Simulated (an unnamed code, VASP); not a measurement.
# Ge2W3 in VASP and in the unnamed code

```
Ge W
1.0
     2.29757    1.32650    4.39417
    -2.29757    1.32650    4.39417
     0.00000   -2.65301    4.39417
Ge W
2 3
Direct
  0.19984 0.19984 0.19984
  0.80016 0.80016 0.80016
  0.60067 0.60067 0.60067
  0.39933 0.39933 0.39933
  0.00000 0.00000 0.00000
```

Change from the starting cell: species swapped into the Li3Ga2 type (R-3m, No. 166).

Alike in both runs: task relaxation of cell and atoms; functional PBE; k mesh 12 × 12 × 12; occupations gaussian, width 0.1 eV; no spin polarisation.

|  | VASP | unnamed code |
| --- | --- | --- |
| version | VASP 6.6.1 | unnamed code |
| potentials or method | VASP PAW PBE potentials, release 64 (Ge_d, W_sv) | scalar-relativistic, plane waves, PAW |
| plane-wave cutoff (eV) | 500 | 420 |
| valence electrons in the cell | 70 | 70 |

VASP gave:

- gap on the k mesh at the Fermi level, each at its own relaxed structure (eV): none
- relaxed volume (Å³/atom): 16.06
- relaxed length of the cell vector where the two differ most in proportion (Å): 5.133

Task: What did the unnamed code give for the same quantities?

Result: gap on the k mesh at the Fermi level, each at its own relaxed structure (eV): none; relaxed volume (Å³/atom): 16.04; relaxed length of the cell vector where the two differ most in proportion (Å): 5.130.

A gap of «none» marks a metal or a gap that the smearing closes.

Spin-orbit coupling is off throughout.

Time and hardware:

|  | VASP | unnamed code |
| --- | --- | --- |
| wall time | not given | 6.0 min |
| run on | 1 core | 1 thread |
| processor | virtual AMD Turin | Intel Xeon at 2.5 GHz (Skylake/Cascade Lake) |
| launch command | `mpirun -np 1 vasp_std > vasp.out` | `dft run input.yaml --threads 1 --pin off --max-ram 2560MiB --backend cpu --events-out ev --progress --plain --runs-dir out` |

Each run was timed once on a host shared with other jobs, which can slow it. The unnamed code's time covers its whole relaxation, of 5 steps. The unnamed code was a development build. These times show the scale of the cost.
